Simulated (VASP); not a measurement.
Here is a VASP 6.6.1 calculation.

The input INCAR:

```
SYSTEM = BPF2
PREC     = Accurate       ! precision mode
ENCUT    = 520            ! plane-wave cutoff, eV
EDIFF    = 1E-7           ! SCF threshold, eV
ISMEAR   = 0              ! smearing method
SIGMA    = 0.02           ! smearing width, eV
LREAL    = .False.        ! projectors in reciprocal space
LASPH    = .True.         ! aspherical terms in the spheres
NELM     = 100            ! most SCF steps
ALGO     = Normal         ! electronic algorithm
ISIF     = 2              ! what is computed and relaxed
LWAVE    = .False.        ! write WAVECAR
LCHARG   = .False.        ! write CHGCAR
LDIPOL   = .True.       
IDIPOL   = 3            
DIPOL    = 0.5 0.5 0.498
GGA      = PE             ! functional
IVDW     = 12             ! dispersion correction
NBANDS   = 19             ! bands
```

Contents of KPOINTS:

```
regular mesh
0
Gamma
  9 9 1
  0 0 0
```

POSCAR

```
BPF2
1.0
    3.4435456308      0.0000000000      0.0000000000
   -1.7217728154      2.8401885670      0.0000000000
    0.0000000000      0.0000000000     32.0000000000
B P F
1 1 2
Direct
    0.3340571528      0.6681143056      0.5096068944
    0.6699963858      0.3399927717      0.4903090653
    0.3291889000      0.6583778000      0.5527864174
    0.6667575613      0.3335151226      0.4401101228
```

Potentials or basis: VASP PAW PBE potentials, release 64 (B, P, F).

Command:

```bash
$ cat potpaw_PBE.64/B/POTCAR potpaw_PBE.64/P/POTCAR potpaw_PBE.64/F/POTCAR > POTCAR
$ mpirun -np 1 vasp_std > vasp.out
```

(1) Predict the dispersion energy per atom.

(2) Estimate the band gap on the k mesh.

(3) What does it give for the largest force?

Results:

(1) -0.094 eV.

(2) 0.91 eV, direct.

(3) 0.233 eV/Å.

Caveat: the cell differs from its parent crystal (strain along x +0.050, then relaxed in part).

Cost: the PBE+D3(BJ) single point behind this (4 atoms in its input) took 5.1 min on one MPI rank of AMD EPYC 9R45 (Zen 5). The host was shared with other jobs, which can slow a run.
